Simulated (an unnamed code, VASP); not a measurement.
Al3Ni5 in VASP and in the unnamed code

```
Al Ni
1.0
     3.29333   -3.69194    0.00000
     3.29333    3.69194    0.00000
     0.00000    0.00000    3.72035
Al Ni
3 5
Cartesian
  3.2933 0.1537 0.0000
  3.2933 -2.0735 1.8602
  3.2933 2.0569 1.8602
  0.0000 -0.1540 0.0000
  1.4476 1.8656 0.0000
  1.8457 -1.8263 0.0000
  1.8195 0.0259 1.8602
  4.7672 0.0259 1.8602
```

Change from the starting cell: mode 4 (125.4 1/cm) frozen in, largest displacement -0.200 Å.

Alike in both runs: task single point; functional PBEsol; k mesh 8 × 8 × 10; occupations gaussian, width 0.15 eV; no spin polarisation.

|  | VASP | unnamed code |
| --- | --- | --- |
| version | VASP 6.6.1 | unnamed code |
| potentials or method | VASP PAW PBE potentials, release 64 (Al, Ni) | scalar-relativistic, plane waves, PAW |
| plane-wave cutoff (eV) | 520 | 420 |
| valence electrons in the cell | 59 | 99 |

```tsv
	VASP	unnamed code	unnamed code less VASP
gap on the k mesh at the Fermi level (eV)	none	none	-
pressure (GPa)	0.9	0.8	-0.13
traceless stress, the component that is largest in VASP (GPa)	2.46	2.35	-0.109
rms of the force components (eV/Å)	0.259	0.257	-0.0019
```

VASP's potentials were made for PBE, not for PBEsol. Atom by atom the forces differ by 0.004 eV/Å (rms over components). A gap of «none» marks a metal or a gap that the smearing closes. VASP's potentials hold 59 valence electrons a cell and the unnamed code's 99, so a difference there can come from the potentials and not from the codes.

Time and hardware:

|  | VASP | unnamed code |
| --- | --- | --- |
| wall time | not given | 20 s |
| run on | 1 core | 2 threads |
| processor | Intel Xeon 8259CL | Intel Xeon Platinum 8488C (Sapphire Rapids) |
| launch command | `mpirun -np 1 vasp_std > vasp.out` | `dft run input.yaml --threads 2 --pin off --max-ram 5120MiB --backend cpu --events-out ev --progress --plain --runs-dir out` |

Each time is that of a single run on a shared host, so it is rough. A time includes anything else that the run computed. The unnamed code was a development build.
